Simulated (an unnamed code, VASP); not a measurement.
Two plane-wave programs on VCrC2

INCAR

```
PREC = Accurate
ENCUT = 520
EDIFF = 1E-6
ISMEAR = -1
SIGMA = 0.05
LREAL = False
LASPH = True
NELM = 150
ALGO = Normal
ISIF = 2
LWAVE = False
LCHARG = False
ISPIN = 2
MAGMOM = 3.72 2.48 0 0
LORBIT = 11
NUPDOWN = 6.2
LMAXMIX = 4
GGA = PE
NBANDS = 28
```

File KPOINTS:

```
Automatic mesh
0
Gamma
  9 9 9
```

File POSCAR:

```
VCrC2
1.0
    1.4606320425      0.8432963029      4.7393853233
   -1.4606320425      0.8432963029      4.7393853233
    0.0000000000     -1.6865926058      4.7393853233
Cr V C
1 1 2
Direct
    0.5000000000      0.5000000000      0.5000000000
    0.0000000000      0.0000000000      0.0000000000
    0.2487590000      0.2487590000      0.2487590000
    0.7512410000      0.7512410000      0.7512410000
```

File input.yaml:

```yaml
crystal:
  lattice:
    - [1.4606320425, 0.8432963029, 4.7393853233]
    - [-1.4606320425, 0.8432963029, 4.7393853233]
    - [0.0, -1.6865926058, 4.7393853233]
  atoms:
    - { symbol: Cr, position: [0.5, 0.5, 0.5], spin: 3.72 }
    - { symbol: V, position: [0.0, 0.0, 0.0], spin: 2.48 }
    - { symbol: C, position: [0.248759, 0.248759, 0.248759] }
    - { symbol: C, position: [0.751241, 0.751241, 0.751241] }
hamiltonian:
  xc: pbe
  pseudopotentials: { kind: paw }
magnetization:
  spin_polarized: true
  initial_magnetization: 6.2
  spin_locking: { lock_magnetization: hard }
kpoints:
  mp_grid: { grid: [9, 9, 9] }
scf:
  occupations: { method: fermi_dirac, width: 0.05 }
  lower_state_search: "off"
output:
  forces: true
  stress: true
  eigenvalues: true
  write_density: true
  write_potential: true
  elf: true
  volumetric_format: npy
```

Alike in both runs: task single point; functional PBE; k mesh 9 × 9 × 9; occupations fermi-dirac, width 0.05 eV; collinear spin; fixed moment 6.2 μB.

```csv
,VASP,unnamed code
version,VASP 6.6.1,unnamed code
potentials or method,"VASP PAW PBE potentials, release 64 (Cr_pv, V_sv, C)",unnamed-code PAW
plane-wave cutoff (eV),520,420
valence electrons in the cell,33,35
```

|  | VASP | unnamed code | unnamed code less VASP |
| --- | --- | --- | --- |
| rms of the force components (eV/Å) | 0.044 | 0.044 | -0.0005 |
| net moment per atom (μB) | 1.55 | 1.55 | 0.000 |
| size of the moment on the site where the two differ most (μB) | 2.95 | 2.47 | -0.478 |

Site moments also hang on the region over which each program counts them. Atom by atom the forces differ by 0.001 eV/Å (rms over components). VASP's potentials hold 33 valence electrons a cell and the unnamed code's 35, so a difference there can come from the potentials and not from the codes.

Cost of the runs:

- unnamed code: 2.3 s of wall time on 2 threads of an AMD EPYC 9R45 (Zen 5), started by `dft run input.yaml --threads 2 --pin off --max-ram 5632MiB --backend cpu --events-out ev --progress --plain --runs-dir out`.

Each run was timed once on a host shared with other jobs, which can slow it. A time includes anything else that the run computed. The unnamed code was a development build.
